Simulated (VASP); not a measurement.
AlN, 2 atoms in the cell. The structure is trigonal, space group R3m (No. 160). The conventional cell has a = 3.086 Å, b = 3.086 Å, c = 7.733 Å, α = 90.00°, β = 90.00°, γ = 120.00°. Al (site symmetry 3m) has 4 N at 1.90 to 1.92 Å within 2.5 Å. Within 2.5 Å of N (site symmetry 3m) lie 4 Al at 1.90 to 1.92 Å. 

| Quantity | Value |
| --- | --- |
| Program | VASP 6.6.1 |
| Task | single point |
| Functional | HSE06 |
| Potentials or basis | VASP PAW PBE potentials, release 64 (Al, N) |
| Cutoff | 520 eV |
| k mesh | 6 × 6 × 6 |
| Occupations | gaussian, width 0.01 eV |
| Spin | no spin polarisation |
| Dipole correction | no |
| Grid for exact exchange (PRECFOCK) | Normal |
| Further INCAR settings | ALGO = Normal; EDIFF = 1e-06; NBANDS = 11 |
| Share of exact exchange | 0.25 |
| Screening parameter | 0.2079 1/Å |

Potentials or basis: VASP PAW PBE potentials, release 64 (Al, N).

Launch:

```sh
$ cat potpaw_PBE.64/Al/POTCAR potpaw_PBE.64/N/POTCAR > POTCAR
$ cp INCAR.step1 INCAR
$ mpirun -np 1 vasp_std > vasp.out
$ cp INCAR.step2 INCAR
$ mpirun -np 1 vasp_std > vasp.out
```

Hardware: 1 thread of Oxide Virtual Turin-like Processor, with other jobs on the host.

How long does it take, and how much memory?

Wall time 11 min on 1 thread of Oxide Virtual Turin-like Processor, with other jobs on the host, peak memory 0.21 GiB. Counts: k points 32.
